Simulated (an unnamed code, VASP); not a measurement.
## Cu in VASP and in the unnamed code

```
CELL_PARAMETERS angstrom
-0.00443 1.78843 1.83853
1.82291 -0.01749 1.85160
1.78282 1.76140 0.02260
ATOMIC_POSITIONS crystal
Cu 0.00000 0.00000 0.00000
```

Change from the starting cell: cell sheared at random, sigma 0.01, atoms nudged by 0.01 Å.

Alike in both runs: functional PBEsol-based screened hybrid with a share of 0.25 of exact exchange and HFSCREEN = 0.207; k mesh 7 × 6 × 7; occupations fermi-dirac, width 0.05 eV; no spin polarisation.

|  | VASP | unnamed code |
| --- | --- | --- |
| version | VASP 6.6.1 | unnamed code |
| potentials or method | VASP PAW PBE potentials, release 64 (Cu) | unnamed-code PAW |
| plane-wave cutoff (eV) | 520 | 420 |
| valence electrons in the cell | 11 | 19 |
| task | single point | band structure |

|  | VASP | unnamed code | unnamed code less VASP |
| --- | --- | --- | --- |
| gap on the k mesh at the Fermi level (eV) | none | none | - |
| pressure (GPa) | -3.1 | -3.6 | -0.48 |
| traceless stress, the component that is largest in VASP (GPa) | 2.00 | 1.97 | -0.026 |

VASP's potentials were made for PBE, not for PBEsol-based screened hybrid. A gap of «none» marks a metal or a gap that the smearing closes. The functional is the same, so the differences come from potentials, cutoffs and numerics. VASP's potentials hold 11 valence electrons a cell and the unnamed code's 19, so a difference there can come from the potentials and not from the codes.

The k mesh is coarse, so the values compare programs but aren't converged.

Run times:

- unnamed code: 236 s of wall time on 1 NVIDIA H100 GPU, with 2 threads of an AMD EPYC 7R13 (Zen 3).

Each time is that of a single run on a shared host, so it is rough. A run may also have computed things that aren't shown. The unnamed code was a development build. These times show the scale of the cost.
